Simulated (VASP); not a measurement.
**Be16Se9S7: single point with PBEsol**

The system is Be16Se9S7.

```
Be Se S
1.0
    10.00341    0.00000    0.00000
     0.00000   10.00341    0.00000
     0.00000    0.00000   10.00341
Be Se S
32 18 14
Direct
  0.00613 0.99461 0.99543
  0.99609 0.99512 0.50520
  0.00620 0.49523 0.00452
  0.99589 0.50670 0.49478
  0.49517 0.00563 0.99437
  0.50021 0.98974 0.50032
  0.49494 0.49662 0.00535
  0.50035 0.50023 0.49973
  0.25572 0.25458 0.99574
  0.25465 0.25512 0.50481
  0.23956 0.74809 0.99934
  0.26066 0.74797 0.50057
  0.75586 0.25495 0.00481
  0.74266 0.25494 0.49534
  0.74850 0.74808 0.00055
  0.75015 0.74812 0.49931
  0.24908 0.00134 0.25066
  0.25627 0.99400 0.75445
  0.25620 0.50604 0.24534
  0.24924 0.49076 0.74952
  0.74356 0.99339 0.25525
  0.75503 0.99630 0.74394
  0.75478 0.49570 0.25588
  0.74366 0.50641 0.74482
  0.99647 0.25375 0.24521
  0.00590 0.25593 0.75533
  0.00014 0.73739 0.25057
  0.00148 0.75846 0.74933
  0.49962 0.26107 0.25063
  0.49067 0.24863 0.74921
  0.50056 0.74842 0.26035
  0.49957 0.74743 0.73955
  0.12696 0.12774 0.12162
  0.12830 0.12397 0.62891
  0.12703 0.62596 0.62517
  0.62399 0.12775 0.12668
  0.62259 0.12390 0.62393
  0.62521 0.62234 0.13057
  0.37414 0.87340 0.12519
  0.87402 0.37797 0.62389
  0.87678 0.87203 0.12689
  0.37785 0.12670 0.37676
  0.37274 0.62375 0.87389
  0.87272 0.12492 0.37555
  0.87801 0.12519 0.87516
  0.87805 0.62473 0.87510
  0.12708 0.37920 0.37285
  0.12567 0.87069 0.37674
  0.62285 0.37531 0.87516
  0.62396 0.87462 0.87119
  0.12587 0.62221 0.12540
  0.62389 0.62609 0.61996
  0.37436 0.37712 0.12560
  0.37651 0.37645 0.62551
  0.37700 0.87286 0.62493
  0.87712 0.37787 0.12700
  0.87454 0.87218 0.62392
  0.37308 0.12634 0.87373
  0.37817 0.62372 0.37687
  0.87292 0.62480 0.37526
  0.12875 0.37534 0.87795
  0.12726 0.87450 0.87375
  0.62382 0.37934 0.37552
  0.62497 0.87062 0.37938
```

```yaml
Program: VASP 6.6.1
Task: single point
Functional: PBEsol
Potentials_or_basis: VASP PAW PBE potentials, release 64 (Be, Se, S)
Cutoff: 520 eV
k_mesh: 1 × 1 × 1, shifted
Occupations: fermi-dirac, width 0.05 eV
Spin: no spin polarisation
Dipole_correction: no
Further_INCAR_settings: LREAL = Auto; ALGO = Normal; EDIFF = 1e-07; NBANDS = 166; ISYM = 0
```

```json
{"Pressure": "0.2 GPa", "Largest force": "0.056 eV/Å", "Band gap on the k mesh": "3.22 eV"}
```

Forces on the atoms (eV/Å):
```
Be   0.037  0.023  0.013
Be   0.007  0.017  0.031
Be   0.022  0.009  0.032
Be   0.014  0.040  0.017
Be   0.003  0.033  0.012
Be   0.022  0.016  0.019
Be   0.019  0.023  0.037
Be   0.023  0.027  0.023
Be   0.027  0.028  0.019
Be   0.030  0.023  0.022
Be   0.022  0.026  0.025
Be   0.039  0.026  0.025
Be   0.025  0.032  0.029
Be   0.021  0.028  0.021
Be   0.027  0.028  0.024
Be   0.022  0.018  0.022
Be   0.022  0.032  0.026
Be   0.020  0.024  0.033
Be   0.021  0.010  0.016
Be   0.025  0.014  0.033
Be   0.015  0.014  0.038
Be   0.038  0.025  0.016
Be   0.022  0.023  0.024
Be   0.018  0.031  0.010
Be   0.021  0.029  0.013
Be   0.030  0.026  0.027
Be   0.028  0.022  0.026
Be   0.025  0.035  0.021
Be   0.024  0.041  0.020
Be   0.018  0.019  0.032
Be   0.026  0.034  0.036
Be   0.023  0.032  0.017
Se  -0.026 -0.034 -0.021
Se  -0.027 -0.026 -0.021
Se  -0.033 -0.021 -0.023
Se  -0.024 -0.018 -0.026
Se  -0.022 -0.028 -0.020
Se  -0.025 -0.030 -0.011
Se  -0.011 -0.029 -0.025
Se  -0.025 -0.022 -0.019
Se  -0.026 -0.026 -0.021
Se  -0.017 -0.034 -0.020
Se  -0.019 -0.027 -0.026
Se  -0.020 -0.024 -0.026
Se  -0.019 -0.024 -0.021
Se  -0.015 -0.023 -0.027
Se  -0.025 -0.021 -0.020
Se  -0.028 -0.030 -0.025
Se  -0.016 -0.022 -0.024
Se  -0.029 -0.024 -0.025
S   -0.023 -0.030 -0.028
S   -0.026 -0.023 -0.032
S   -0.032 -0.023 -0.016
S   -0.017 -0.017 -0.031
S   -0.019 -0.031 -0.023
S   -0.020 -0.011 -0.034
S   -0.028 -0.032 -0.027
S   -0.029 -0.026 -0.021
S   -0.013 -0.025 -0.023
S   -0.028 -0.031 -0.021
S   -0.027 -0.020 -0.022
S   -0.025 -0.024 -0.028
S   -0.026 -0.017 -0.030
S   -0.017 -0.036 -0.021
```

Stress tensor (GPa, compression positive):
```
 0.23 -0.07 -0.07
-0.07  0.22 -0.08
-0.07 -0.08  0.28
```

Levels at points of the mesh, in eV from the valence-band top:
```csv
k point,band 124,band 125,band 126,band 127,band 128,band 129,band 130,band 131,band 132,band 133
"(0.25, 0.25, 0.25)",-0.62,-0.55,-0.46,-0.14,-0.04,3.22,3.27,3.34,3.95,3.98
```

Wall time 29 min on 1 thread of Intel(R) Xeon(R) Platinum 8488C (Sapphire Rapids) (shared host), peak memory 1.2 GiB.

Caveat: the PAW data sets were made with another functional, which shifts forces and pressure a little; a shifted mesh leaves out Γ, where band edges can lie. A k mesh can miss the band edges.
